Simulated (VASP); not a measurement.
**Fe: single point with PBEsol**

Crystal: Fe.

```xyz
2
Lattice="0.0000 2.3022 2.3022 2.3022 0.0000 2.3022 2.3022 2.3022 0.0000" Properties=species:S:1:pos:R:3 pbc="T T T"
Fe    0.5755    0.5755    0.5755
Fe    4.0288    4.0288    4.0288
```

This isn't the form of Fe at room conditions, which is bcc.

```yaml
Program: VASP 6.6.1
Task: single point
Functional: PBEsol
Potentials_or_basis: VASP PAW PBE potentials, release 64 (Fe_sv)
Cutoff: 690 eV
k_mesh: 13 × 13 × 13
Occupations: fermi-dirac, width 0.05 eV
Spin: collinear spin, ferromagnetic start
Starting_moments: "[2.5, 2.5] μB"
Dipole_correction: no
Further_INCAR_settings: ALGO = Normal; EDIFF = 1e-06; NBANDS = 27
```

The pressure is 28.1 GPa and the band gap on the k mesh is zero (filled and empty bands overlap). The net moment is 0.00 μB per cell. The valence electrons inside the program's atomic spheres are Fe 14.06.

Levels at points of the mesh, in eV from the Fermi level:
Spin up:
| k point | band 13 | band 14 | band 15 | band 16 | band 17 | band 18 | band 19 | band 20 |
| --- | --- | --- | --- | --- | --- | --- | --- | --- |
| (0.00, 0.00, 0.00) | -2.94 | -2.94 | -0.47 | -0.47 | -0.47 | 1.62 | 1.62 | 15.89 |
Spin down:
| k point | band 14 | band 15 | band 16 | band 17 | band 18 | band 19 |
| --- | --- | --- | --- | --- | --- | --- |
| (0.00, 0.00, 0.00) | -2.94 | -0.47 | -0.47 | -0.47 | 1.62 | 1.62 |

Wall time 3.4 min on 1 thread of AMD EPYC 7R43 64-Core Processor (Zen 3), with other jobs on the host, peak memory 0.2 GiB.

Caveat: the cell stands under pressure; the moments typed at the start vanished in this run; the PAW data sets were made with another functional, which shifts forces and pressure a little.
